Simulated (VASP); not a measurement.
Write the native input for VASP 6.6.1 that does the following.

* Task: single point
* Functional: PBE
* Potentials or basis: VASP PAW PBE potentials, release 64 (Al, O)
* Cutoff: 520 eV
* k mesh: 8 × 8 × 4
* Occupations: gaussian, width 0.1 eV
* Spin: collinear spin
* Starting moments: [0.0, 0.61, 0.61, 0.0, 0.0, 0.0, 0.0] μB
* Dipole correction: no
* Further INCAR settings: ALGO = Normal; EDIFF = 1e-07; NBANDS = 32

The structure of AlO6 lies in POSCAR:

```
AlO6
1.0
    3.6409000594      0.0000000000      0.0000000000
    0.0000000000      3.6409000594      0.0000000000
    0.0000000000      0.0000000000      8.8559670382
Al O
1 6
Direct
    0.0000000000      0.0000000000      0.0000000000
    0.5000000000      0.5000000000      0.4311807464
    0.5000000000      0.5000000000      0.5688192536
    0.0000000000      0.5000000000      0.9168974669
    0.5000000000      0.0000000000      0.0831025331
    0.5000000000      0.0000000000      0.9168974669
    0.0000000000      0.5000000000      0.0831025331
```

The cell was generated, and may not be a known phase.

These files were run (other wordings do the same):

INCAR

```
SYSTEM = AlO6
PREC = Accurate
ENCUT = 520
EDIFF = 1E-7
ISMEAR = 0
SIGMA = 0.1
LREAL = .False.
LASPH = .True.
NELM = 150
ALGO = Normal
ISIF = 2
LWAVE = .False.
LCHARG = .False.
ISPIN = 2
MAGMOM = 0 0.61 0.61 0 0 0 0
LORBIT = 11
GGA = PE
NBANDS = 32
```

KPOINTS

```
regular mesh
0
Gamma
  8 8 4
  0 0 0
```

Potentials or basis: VASP PAW PBE potentials, release 64 (Al, O).

Run with:

```sh
$ cat potpaw_PBE.64/Al/POTCAR potpaw_PBE.64/O/POTCAR > POTCAR
$ mpirun -np 1 vasp_std > vasp.out
```

Results of the run:

- Pressure: 0.8 GPa
- Largest force: 1.144 eV/Å
- Net moment: 2.01 μB per cell
- Site moments: Al -0.00; O +0.81, +0.00 (each value once) μB
- Valence electrons inside the program's atomic spheres: Al 0.59; O 4.91, 4.93 (each value once)

Caveat: the standard files for N, O and F lose accuracy on very short bonds; forces of over 1 eV/Å act on the atoms, so gaps and moduli don't describe the material at rest.

It took 8.8 min on 1 thread of Intel Xeon 8481C (shared host), peak memory 0.41 GiB.
